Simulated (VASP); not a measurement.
Crystal: CoO.

```xyz
4
Lattice="3.1976 0.0000 0.0000 -1.5988 2.7692 0.0000 0.0000 0.0000 5.2287" Properties=species:S:1:pos:R:3 pbc="T T T"
Co    0.0000    1.8462    2.6319
Co    0.0000    0.0000    0.0182
O     0.0000    1.8462    4.5571
O     0.0000    0.0000    1.9430
```

Base run:

- Program: VASP 6.6.1
- Functional: PBEsol
- Potentials or basis: VASP PAW PBE potentials, release 64 (Co, O)
- Cutoff: 520 eV
- k mesh: 10 × 10 × 5
- Occupations: fermi-dirac, width 0.05 eV
- Spin: collinear spin, antiferromagnetic start
- Starting moments: [2.0, -2.0, 0.0, 0.0] μB

Its results: band gap on the k mesh zero (filled and empty bands overlap); pressure -10.1 GPa; net moment 0.00 μB per cell; site moments Co +2.23, -2.23; O -0.16, +0.15 μB; largest force 0.096 eV/Å.

Q: After a change of settings the same cell gave: band gap on the k mesh 0.15 eV (least direct gap 0.22 eV); pressure -0.7 GPa; net moment 0.00 μB per cell; site moments Co +2.29, -2.29; O -0.15, +0.15 μB; largest force 0.171 eV/Å. Which change was it?
A. further incar settings from ALGO = Normal; EDIFF = 1e-06; NBANDS = 27 to ALGO = Fast; EDIFF = 1e-06; NBANDS = 27
B. functional from PBEsol to PBE
C. spin from collinear spin, antiferromagnetic start to collinear spin, ferrimagnetic start; moments at the start from [2.0, -2.0, 0.0, 0.0] to [2.0, -1.0, 0.0, 0.0]

A: B.

PBE binds less tightly than PBEsol, so the same cell stands under more pressure.

Caveats: the cell stands under tension (at least some runs); the PAW data sets were made with another functional, which shifts forces and pressure a little (at least some runs); semilocal functionals often make such compounds metallic where correlation or magnetic order opens a gap, which also shifts bond lengths (at least some runs).

Wall-clock times with 4 atoms in the input: PBEsol single point (5 runs), 25 s to 4.8 min each; PBE single point, 86 s. They ran on one MPI rank of various AMD EPYC and Intel Xeon processors. Launch command: `mpirun -np 1 vasp_std > vasp.out`. The times give a sense of scale, and aren't a controlled comparison. The hosts were shared with other jobs.
